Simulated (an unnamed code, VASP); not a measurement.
**Si3Ge2 in VASP and in the unnamed code**

The input INCAR:

```
  ALGO = Normal
  EDIFF = 1E-6
  ENCUT = 520
  GGA = PE
  ISIF = 2
  ISMEAR = 0
  LASPH = T
  LCHARG = F
  LREAL = F
  LWAVE = F
  NBANDS = 28
  NELM = 100
  PREC = Accurate
  SIGMA = 0.1
```

The input KPOINTS:

```
k-points
0
Gamma
  8 8 8
```

File POSCAR:

```
Si3Ge2
1.0
   -1.4382955600      1.4382955600     10.1702854600
    1.4382955600     -1.4382955600     10.1702854600
    1.4382955600      1.4382955600    -10.1702854600
Si Ge
3 2
Direct
    0.9000000000      0.9000000000      0.0000000000
    0.5000000000      0.5000000000      0.0000000000
    0.1000000000      0.1000000000      0.0000000000
    0.7000000000      0.7000000000      0.0000000000
    0.3000000000      0.3000000000      0.0000000000
```

Input for the unnamed code:

```yaml
crystal:
  lattice:
    - [-1.43829556, 1.43829556, 10.17028546]
    - [1.43829556, -1.43829556, 10.17028546]
    - [1.43829556, 1.43829556, -10.17028546]
  atoms:
    - { symbol: Si, position: [0.9, 0.9, 0.0] }
    - { symbol: Si, position: [0.5, 0.5, 0.0] }
    - { symbol: Si, position: [0.1, 0.1, 0.0] }
    - { symbol: Ge, position: [0.7, 0.7, 0.0] }
    - { symbol: Ge, position: [0.3, 0.3, 0.0] }
basis:
  ecutwfc: 420
kpoints:
  mp_grid: { grid: [8, 8, 8] }
hamiltonian:
  xc: pbe
scf:
  occupations: { method: gaussian, width: 0.1 }
  lower_state_search: "off"
output:
  forces: true
  stress: true
  eigenvalues: true
```

Alike in both runs: task single point; functional PBE; k mesh 8 × 8 × 8; occupations gaussian, width 0.1 eV; no spin polarisation.

|  | VASP | unnamed code |
| --- | --- | --- |
| version | VASP 6.6.1 | unnamed code |
| potentials or method | VASP PAW PBE potentials, release 64 (Si, Ge_d) | scalar-relativistic, plane waves, PAW |
| plane-wave cutoff (eV) | 520 | 420 |
| valence electrons in the cell | 40 | 40 |

```tsv
	VASP	unnamed code	unnamed code less VASP
gap on the k mesh at the Fermi level (eV)	none	none	-
pressure (GPa)	0.5	0.6	+0.04
traceless stress, the component that is largest in VASP (GPa)	1.44	1.44	+0.003
rms of the force components (eV/Å)	0.308	0.306	-0.0017
```

Atom by atom the forces differ by 0.002 eV/Å (rms over components). A gap of «none» marks a metal or a gap that the smearing closes. With one functional, cell and mesh, what is left measures potentials, basis and numerics.

The k mesh is coarse, so the values compare programs but aren't converged.

How long it took:

|  | VASP | unnamed code |
| --- | --- | --- |
| wall time | not given | 7.3 s |
| run on | 1 core | 1 thread |
| processor | Intel Xeon 6975P-C (Granite Rapids) | AMD EPYC 7R43 (Zen 3) |
| launch command | `mpirun -np 1 vasp_std > vasp.out` | `dft run input.yaml --threads 1 --pin off --max-ram 2560MiB --backend cpu --events-out ev --progress --plain --runs-dir out` |

Each run was timed once on a host shared with other jobs, which can slow it. A run may also have computed things that aren't shown. The unnamed code was a development build. These times show the scale of the cost.
